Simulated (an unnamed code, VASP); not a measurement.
## One calculation of Bi2Te3, two programs

File INCAR:

```
SYSTEM = Bi2Te3
PREC = Accurate
ENCUT = 520
EDIFF = 1E-6
ISMEAR = -1
SIGMA = 0.08
LREAL = .FALSE.
LASPH = .TRUE.
NELM = 60
ALGO = Normal
ISIF = 2
LWAVE = .FALSE.
LCHARG = .FALSE.
GGA = CA
NBANDS = 32
```

File KPOINTS:

```
Automatic mesh
0
G
  8 8 8
  0 0 0
```

Contents of POSCAR:

```
Bi2Te3
1.0
    2.1936786512      1.2665209598      9.8799118140
   -2.1936786512      1.2665209598      9.8799118140
    0.0000000000     -2.5330419196      9.8799118140
Bi Te
2 3
Direct
    0.8120000000      0.8120000000      0.8120000000
    0.4020000000      0.4020000000      0.4020000000
    0.6110000000      0.6110000000      0.6110000000
    0.2000000000      0.2000000000      0.2000000000
    0.0000000000      0.0000000000      0.0000000000
```

Input for the unnamed code:

```yaml
crystal:
  lattice:
    - [2.1936786512, 1.2665209598, 9.879911814]
    - [-2.1936786512, 1.2665209598, 9.879911814]
    - [0.0, -2.5330419196, 9.879911814]
  atoms:
    - { symbol: Bi, position: [0.812, 0.812, 0.812] }
    - { symbol: Bi, position: [0.402, 0.402, 0.402] }
    - { symbol: Te, position: [0.611, 0.611, 0.611] }
    - { symbol: Te, position: [0.2, 0.2, 0.2] }
    - { symbol: Te, position: [0.0, 0.0, 0.0] }
kpoints:
  mp_grid: { grid: [8, 8, 8] }
  band_path:
    path:
      - [0.0, 0.0, 0.0]
      - [0.5, 0.5, 0.5]
      - [0.8223779553, 0.1776220447, 0.5]
      - [0.5, -0.1776220447, 0.1776220447]
      - [0.5, 0.0, 0.0]
      - [0.0, 0.0, 0.0]
      - [0.3388110223, -0.3388110223, 0.0]
      - [0.6611889777, 0.0, 0.3388110223]
      - [0.5, 0.0, 0.5]
    npoints: 5
scf:
  occupations: { method: fermi_dirac, width: 0.08 }
hamiltonian:
  xc: lda
  pseudopotentials: { kind: all_electron, lapw: { basis_error: 0.001 } }
output:
  forces: true
  stress: true
  eigenvalues: true
```

Change from the starting cell: volume scaled by 0.98.

Alike in both runs: task single point; functional LDA; k mesh 8 × 8 × 8; occupations fermi-dirac, width 0.08 eV; no spin polarisation.

```csv
,VASP,unnamed code
version,VASP 6.6.1,unnamed code
potentials or method,"VASP PAW LDA potentials, release 64 (Bi_d, Te), cutoff 520 eV","all-electron LAPW, scalar-relativistic"
```

The unnamed code gave:

* pressure (GPa): -0.9
* traceless stress, the component that is largest in VASP (GPa): -0.73
* rms of the force components (eV/Å): 0.482

Which values does VASP return?

Pressure (GPa): -0.8; traceless stress, the component that is largest in VASP (GPa): -0.74; rms of the force components (eV/Å): 0.492.

LDA's correlation is that of Perdew and Zunger in VASP and of Perdew and Wang (1992) in the unnamed code. Atom by atom the forces differ by 0.011 eV/Å (rms over components). The unnamed code ran all-electron here, and VASP with PAW potentials.

Spin-orbit coupling is off throughout.

Cost of the runs:

|  | unnamed code | VASP |
| --- | --- | --- |
| wall time | 189 s | not given |
| run on | 2 threads | 1 core |
| processor | Arm Neoverse V1 | Intel Xeon 6975P-C (Granite Rapids) |
| launch command | `dft run input.yaml --threads 2 --pin off --max-ram 8192MiB --backend cpu --events-out ev --progress --plain --runs-dir out` | `mpirun -np 1 vasp_std > vasp.out` |

Each run was timed once on a shared host, so it is rough. A run may also have computed things that aren't shown. The unnamed code was a development build.
